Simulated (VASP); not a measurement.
# Hf4Cl3 (P-6m2) in VASP: single point with PBE

Aim: the single point of Hf4Cl3 with PBE.

Program: VASP 6.6.1. These are calculated values, not measurements. Logs are shortened: lines on timing, memory, paths and dates and some standing lists are left out, and cuts for length are marked.

## 1. The cell of the first run

It takes space group P-6m2 (No. 187, hexagonal). The conventional cell has a = 6.049 Å, b = 6.049 Å, c = 6.020 Å, α = 90.00°, β = 90.00°, γ = 120.00°. Within 3.3 Å of Hf (site symmetry mm2) lie 4 Cl at 2.50 to 3.03 Å and 4 Hf at 2.87 to 3.17 Å. Hf (site symmetry -6m2) has 8 Cl at 3.01 to 3.73 Å within 4.0 Å. Cl (site symmetry -6m2) has 8 Hf at 3.01 to 3.03 Å and 6 Cl at 3.89 Å within 4.0 Å. Cl (site symmetry 3m) has 3 Hf at 2.50 Å and 2 Cl at 2.61 to 3.41 Å within 3.5 Å.

The cell was generated, and may not be a known phase.

## 2. Single point, PBE

Input file INCAR:

```
SYSTEM = Hf4Cl3
ALGO     = Normal         ! electronic algorithm
EDIFF    = 1E-6           ! SCF threshold, eV
ENCUT    = 500            ! plane-wave cutoff, eV
GGA      = PE             ! functional
GGA_COMPAT= .False.      
ISIF     = 2              ! what is computed and relaxed
ISMEAR   = 0              ! smearing method
LASPH    = .True.         ! aspherical terms in the spheres
LCHARG   = .False.        ! write CHGCAR
LREAL    = .False.        ! projectors in reciprocal space
LWAVE    = .False.        ! write WAVECAR
NBANDS   = 40             ! bands
NELM     = 120            ! most SCF steps
PREC     = Accurate       ! precision mode
SIGMA    = 0.2            ! smearing width, eV
```

Input file KPOINTS:

```
k-points
0
Gamma
  3 3 3
  0 0 0
```

Input file POSCAR:

```
Hf4Cl3
1.0
    6.0491045567      0.0000000000      0.0000000000
   -3.0245522784      5.2386782163      0.0000000000
    0.0000000000      0.0000000000      6.0199251177
Hf Cl
4 3
Direct
    0.8250784912      0.1749215088      0.5000000000
    0.8250784912      0.6501569825      0.5000000000
    0.3498430175      0.1749215088      0.5000000000
    0.3333333333      0.6666666667      0.0000000000
    0.3333333333      0.6666666667      0.5000000000
    0.0000000000      0.0000000000      0.7835838569
    0.0000000000      0.0000000000      0.2164161431
```

Potentials or basis: VASP PAW PBE potentials, release 64 (Hf_pv, Cl).

Run with:

```sh
$ cat potpaw_PBE.64/Hf_pv/POTCAR potpaw_PBE.64/Cl/POTCAR > POTCAR
$ mpirun -np 1 vasp_std > vasp.out
```

OUTCAR:

```text
SYSTEM = Hf4Cl3
   EDIFF = 1E-6
   ENCUT = 500
   GGA = PE
   ISIF = 2
   ISMEAR = 0
   LASPH = .True.
   LREAL = .False.
   NELM = 120
   PREC = Accurate

 ion  position               nearest neighbor table
   1  0.825  0.175  0.500-   6 2.50   7 2.50   3 2.87   2 2.87   5 3.03   5 3.03   3 3.17   2 3.17

   2  0.825  0.650  0.500-   6 2.50   7 2.50   3 2.87   1 2.87   5 3.03   5 3.03   3 3.17   1 3.17

   3  0.350  0.175  0.500-   6 2.50   7 2.50   1 2.87   2 2.87   5 3.03   5 3.03   1 3.17   2 3.17

   4  0.333  0.667  0.000-   5 3.01   5 3.01
   5  0.333  0.667  0.500-   4 3.01   4 3.01   2 3.03   2 3.03   1 3.03   1 3.03   3 3.03   3 3.03

   6  0.000  0.000  0.784-   3 2.50   2 2.50   1 2.50   7 2.61
   7  0.000  0.000  0.216-   3 2.50   2 2.50   1 2.50   6 2.61

  LATTYP: Found a hexagonal cell.
 ALAT       =     6.0491045567
 C/A-ratio  =     0.9951762383

  Lattice vectors:

 A1 = (   6.0491045567,   0.0000000000,   0.0000000000)
 A2 = (  -3.0245522784,   5.2386782163,   0.0000000000)
 A3 = (   0.0000000000,   0.0000000000,   6.0199251177)

Analysis of symmetry for initial positions (statically):
=====================================================================
 Subroutine PRICEL returns:
 Original cell was already a primitive cell.

 Routine SETGRP: Setting up the symmetry group for a
 hexagonal supercell.

 Subroutine GETGRP returns: Found 12 space group operations
 (whereof 12 operations were pure point group operations)
 out of a pool of 24 trial point group operations.

The static configuration has the point symmetry D_3h.

Analysis of symmetry for dynamics (positions and initial velocities):
=====================================================================
 Subroutine PRICEL returns:
 Original cell was already a primitive cell.

 Routine SETGRP: Setting up the symmetry group for a
 hexagonal supercell.

 Subroutine GETGRP returns: Found 12 space group operations
 (whereof 12 operations were pure point group operations)
 out of a pool of 24 trial point group operations.

The dynamic configuration has the point symmetry D_3h.

 Subroutine INISYM returns: Found 12 space group operations
 (whereof 12 operations are pure point group operations),
 and found     1 'primitive' translations

----------------------------------------------------------------------------------------

                                     Primitive cell

  volume of cell :     190.7673

  direct lattice vectors                    reciprocal lattice vectors
     6.049104557  0.000000000  0.000000000     0.165313724  0.095443923  0.000000000
    -3.024552278  5.238678216  0.000000000     0.000000000  0.190887846  0.000000000
     0.000000000  0.000000000  6.019925118     0.000000000  0.000000000  0.166115023

  length of vectors
     6.049104557  6.049104557  6.019925118     0.190887846  0.190887846  0.166115023

  position of ions in fractional coordinates (direct lattice)
     0.825078491  0.174921509  0.500000000
     0.825078491  0.650156983  0.500000000
     0.349843017  0.174921509  0.500000000
     0.333333333  0.666666667  0.000000000
     0.333333333  0.666666667  0.500000000
     0.000000000  0.000000000  0.783583857
     0.000000000  0.000000000  0.216416143

  ion indices of the primitive-cell ions
   primitive index   ion index
                 1           1
                 2           2
                 3           3
                 4           4
                 5           5
                 6           6
                 7           7

----------------------------------------------------------------------------------------

 KPOINTS: k-points

Automatic generation of k-mesh.
 Grid dimensions read from file:
 generate k-points for:    3    3    3

 Generating k-lattice:

  Cartesian coordinates                     Fractional coordinates (reciprocal lattice)
     0.055104575  0.031814641  0.000000000     0.333333333  0.000000000  0.000000000
     0.000000000  0.063629282  0.000000000     0.000000000  0.333333333  0.000000000
     0.000000000  0.000000000  0.055371674     0.000000000  0.000000000  0.333333333

  Length of vectors
     0.063629282  0.063629282  0.055371674

  Shift w.r.t. Gamma in fractional coordinates (k-lattice)
     0.000000000  0.000000000  0.000000000

 Subroutine IBZKPT returns following result:
 ===========================================

 Found      6 irreducible k-points:

 Following reciprocal coordinates:
            Coordinates               Weight
  0.000000  0.000000  0.000000      1.000000
  0.333333  0.000000  0.000000      6.000000
  0.333333  0.333333  0.000000      2.000000
  0.000000  0.000000  0.333333      2.000000
  0.333333  0.000000  0.333333     12.000000
  0.333333  0.333333  0.333333      4.000000
   k-points           NKPTS =      6   k-points in BZ     NKDIM =      6   number of bands    NBANDS=     40
   number of dos      NEDOS =    301   number of ions     NIONS =      7
   total plane-waves  NPLWV = 110592
   dimension x,y,z NGX =    48 NGY =   48 NGZ =   48
   dimension x,y,z NGXF=    96 NGYF=   96 NGZF=   96
   ions per type =               4   3
   NGX,Y,Z   is equivalent  to a cutoff of  13.19, 13.19, 13.26 a.u.
   NGXF,Y,Z  is equivalent  to a cutoff of  26.38, 26.38, 26.51 a.u.
 SYSTEM =  Hf4Cl3
   PREC   = accura    normal or accurate (medium, high low for compatibility)
   ISTART =      0    job   : 0-new  1-cont  2-samecut
   ICHARG =      2    charge: 1-file 2-atom 10-const
   ISPIN  =      1    spin polarized calculation?
   LNONCOLLINEAR =      F non collinear calculations
   LSORBIT =      F    spin-orbit coupling
   LASPH  =      T    aspherical Exc in radial PAW
   ENCUT  =  500.0 eV  36.75 Ry    6.06 a.u.  11.03 11.03 10.98*2*pi/ulx,y,z
   NELM   =    120;   NELMIN=  2; NELMDL= -5     # of ELM steps
   EDIFF  = 0.1E-05   stopping-criterion for ELM
   LREAL  =      F    real-space projection
   EDIFFG = 0.1E-04   stopping-criterion for IOM
   NSW    =      0    number of steps for IOM
   IBRION =     -1    ionic relax: 0-MD 1-quasi-New 2-CG
   NFREE  =      0    steps in history (QN), initial steepest desc. (CG)
   ISIF   =      2    stress and relaxation
   ISYM   =      2    0-nonsym 1-usesym 2-fastsym
   POTIM  = 0.5000    time-step for ionic-motion
   TEBEG  =    0.0;   TEEND  =   0.0 temperature during run
   PSTRESS=    0.0 pullay stress
   NELECT =      61.0000    total number of electrons
   NUPDOWN=      -1.0000    fix difference up-down
   EMIN   =  10.00;   EMAX   =-10.00  energy-range for DOS
   EFERMI =   0.00;   METHOD = LEGACY
   ISMEAR =     0;   SIGMA  =   0.20  broadening in eV -4-tet -1-fermi 0-gaus
   EFERMI_NEDOS =   21; number of points for ismear=-14 and -15
   IALGO  =     38    algorithm
   IMIX   =      4    mixing-type and parameters
     AMIX     =   0.40;   BMIX     =  1.00
     AMIX_MAG =   1.60;   BMIX_MAG =  1.00
  volume/ion in A,a.u.               =      27.25       183.91
  Fermi-wavevector in a.u.,A,eV,Ry     =   1.119481  2.115513 17.051341  1.253238
  Thomas-Fermi vector in A             =   2.256121
   LORBIT       =      0    0 simple, 1 ext, 2 COOP (PROOUT), +10 PAW based schemes
   GGA     = PE    functional components
   LHFCALC =     F    Hartree Fock is set to
   AEXX    =    0.0000 exact exchange contribution
   IVDW    =     0    specifies the selected vdW correction
   LEPSILON=     F    determine dielectric tensor
   LRPA    =     F    only Hartree local field effects (RPA)
 non-spin polarized calculation
 Gauss-broadening in eV      SIGMA  =   0.20
  energy-cutoff  :      500.00
  volume of cell :      190.77
 maximum number of plane-waves:      4887
 NGX is ok and might be reduce to    48

 number of electron      60.9999994 magnetization

 Free energy of the ion-electron system (eV)
  ---------------------------------------------------
  ext. energy  EPLUGINS =         0.00000000
  ---------------------------------------------------
  free energy    TOTEN  =       -41.30363873 eV

  energy without entropy =      -41.17463255  energy(sigma->0) =      -41.23913564

 E-fermi :   3.8247     XC(G=0):  -9.3579

 val. band max:        3.8115221642   @ k =   0.3333   0.0000   0.3333
 cond. band min:       3.9500098045   @ k =   0.3333   0.3333   0.0000
 fundamental gap:      0.1384876403
 Fermi energy:         3.8246578838

 k-point     1 :       0.0000    0.0000    0.0000
  band No.  band energies     occupation
      1     -28.9191      2.00000
      2     -28.9191      2.00000
      3     -28.8287      2.00000
      4     -27.7512      2.00000
      5     -27.5966      2.00000
      6     -27.5438      2.00000
[... 32 lines left out ...]
     39       5.5662      0.00000
     40       5.5662      0.00000

 k-point     2 :       0.3333    0.0000    0.0000
  band No.  band energies     occupation
      1     -28.9192      2.00000
      2     -28.9191      2.00000
      3     -28.8286      2.00000
      4     -27.6269      2.00000
      5     -27.5663      2.00000
      6     -27.4883      2.00000
[... 32 lines left out ...]
     39       5.6321      0.00000
     40       5.7548      0.00000

 k-point     3 :       0.3333    0.3333    0.0000
  band No.  band energies     occupation
      1     -28.9192      2.00000
      2     -28.9191      2.00000
      3     -28.8286      2.00000
      4     -27.5294      2.00000
      5     -27.5187      2.00000
      6     -27.4791      2.00000
[... 32 lines left out ...]
     39       5.4941      0.00000
     40       5.8657      0.00000

 k-point     4 :       0.0000    0.0000    0.3333
  band No.  band energies     occupation
      1     -28.9191      2.00000
      2     -28.9191      2.00000
      3     -28.8292      2.00000
      4     -27.7509      2.00000
      5     -27.5971      2.00000
      6     -27.5438      2.00000
[... 32 lines left out ...]
     39       5.9622      0.00000
     40       5.9622      0.00000

 k-point     5 :       0.3333    0.0000    0.3333
  band No.  band energies     occupation
      1     -28.9192      2.00000
      2     -28.9191      2.00000
      3     -28.8292      2.00000
      4     -27.6268      2.00000
      5     -27.5666      2.00000
      6     -27.4882      2.00000
[... 32 lines left out ...]
     39       5.7245      0.00000
     40       5.9713      0.00000

 k-point     6 :       0.3333    0.3333    0.3333
  band No.  band energies     occupation
      1     -28.9192      2.00000
      2     -28.9192      2.00000
      3     -28.8292      2.00000
      4     -27.5294      2.00000
      5     -27.5191      2.00000
      6     -27.4790      2.00000
[... 32 lines left out ...]
     39       5.7162      0.00000
     40       5.7632      0.00000

------------------------ aborting loop because EDIFF is reached ----------------------------------------

  FORCE on cell =-STRESS in cart. coord.  units (eV):
  Direction    XX          YY          ZZ          XY          YZ          ZX
  --------------------------------------------------------------------------------------
  -------------------------------------------------------------------------------------
  Total       -0.5733352     -0.5733352     -0.6635574      0.0000000     -0.0000000      0.0000000
  in kB       -4.8152105     -4.8152105     -5.5729508      0.0000000     -0.0000000      0.0000000
  external PRESSURE =      -5.0677906 kB  Pullay stress =       0.0000000 kB

 VOLUME and BASIS-vectors are now :
 -----------------------------------------------------------------------------
  energy-cutoff  :      500.00
  volume of cell :      190.77
      direct lattice vectors                 reciprocal lattice vectors
     6.049104557  0.000000000  0.000000000     0.165313724  0.095443923  0.000000000
    -3.024552278  5.238678216  0.000000000     0.000000000  0.190887846  0.000000000
     0.000000000  0.000000000  6.019925118     0.000000000  0.000000000  0.166115023

 POSITION                                       TOTAL-FORCE (eV/Angst)
 -----------------------------------------------------------------------------------
      4.46193      0.91636      3.00996         0.040451     -0.023354     -0.000000
      3.02455      3.40596      3.00996        -0.000000      0.046708     -0.000000
      1.58718      0.91636      3.00996        -0.040451     -0.023354     -0.000000
     -0.00000      3.49245      0.00000        -0.000000      0.000000     -0.000000
     -0.00000      3.49245      3.00996        -0.000000      0.000000     -0.000000
      0.00000      0.00000      4.71712        -0.000000      0.000000     -0.140966
      0.00000      0.00000      1.30281        -0.000000      0.000000      0.140966
 -----------------------------------------------------------------------------------
    total drift:                                0.000001     -0.000000      0.000000

  FREE ENERGIE OF THE ION-ELECTRON SYSTEM (eV)
  ---------------------------------------------------
  free  energy   TOTEN  =       -41.3036387338 eV

  energy  without entropy=      -41.1746325530  energy(sigma->0) =      -41.23913564
```

Wall time 86 s (1 thread of Intel Xeon 8481C, shared host); peak memory 0.32 GiB.

Results:

```
Free energy            : -41.3036 eV
Pressure               : -0.5 GPa
Largest force          : 0.141 eV/Å
Band gap on the k mesh : zero (an odd number of electrons rules out a gap without spin polarisation)
```

Forces in eV/Å, atoms in the order of the input:
```
Hf   0.040 -0.023  0.000
Hf   0.000  0.047  0.000
Hf  -0.040 -0.023  0.000
Hf   0.000  0.000  0.000
Cl   0.000  0.000  0.000
Cl   0.000  0.000 -0.141
Cl   0.000  0.000  0.141
```

Caveat: the k points lie up to 0.40 Å⁻¹ apart, too coarse for converged energies and pressures of a metal; spin-orbit coupling is left out, which moves the levels of the heavy elements; an odd number of electrons without spin polarisation forces a metal; a magnetic or distorted state may lie lower.

The gap in the log of VASP goes by the Fermi energy; the results here count the filled bands.